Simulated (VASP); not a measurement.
## AgCl: single point with HSE06

Crystal: AgCl.

```
CELL_PARAMETERS angstrom
0.00000 2.99327 2.99327
2.99327 0.00000 2.99327
2.99327 2.99327 0.00000
ATOMIC_POSITIONS crystal
Ag 0.00000 0.00000 0.00000
Cl 0.25000 0.25000 0.25000
```

```json
{
  "Program": "VASP 6.6.1",
  "Task": "single point",
  "Functional": "HSE06",
  "Potentials or basis": "VASP PAW PBE potentials, release 64 (Ag, Cl)",
  "Cutoff": "520 eV",
  "k mesh": "6 × 6 × 6",
  "Occupations": "gaussian, width 0.01 eV",
  "Spin": "no spin polarisation"
}
```

| Quantity | Value |
| --- | --- |
| Pressure | 0.9 GPa |
| Band gap on the k mesh | 2.70 eV |

Levels at points of the mesh, in eV from the valence-band top:
```csv
k point,band 6,band 7,band 8,band 9,band 10,band 11,band 12,band 13
"(0.00, 0.00, 0.00)",-2.53,0.00,0.00,0.00,2.70,9.69,9.69,9.69
"(0.50, 0.00, 0.00)",-2.47,-2.38,-0.63,-0.63,5.33,8.20,10.02,10.02
"(0.50, 0.50, 0.00)",-2.39,-1.96,-1.54,-1.54,6.14,7.16,10.14,12.46
```

It took 23 min on 1 thread of Intel(R) Xeon(R) Platinum 8259CL CPU @ 2.50GHz (Skylake/Cascade Lake), with other jobs on the host, peak memory 0.3 GiB.

Caveat: the structure was generated, so it needn't be the stable form of AgCl; the PAW data sets were made with another functional, which shifts forces and pressure a little.
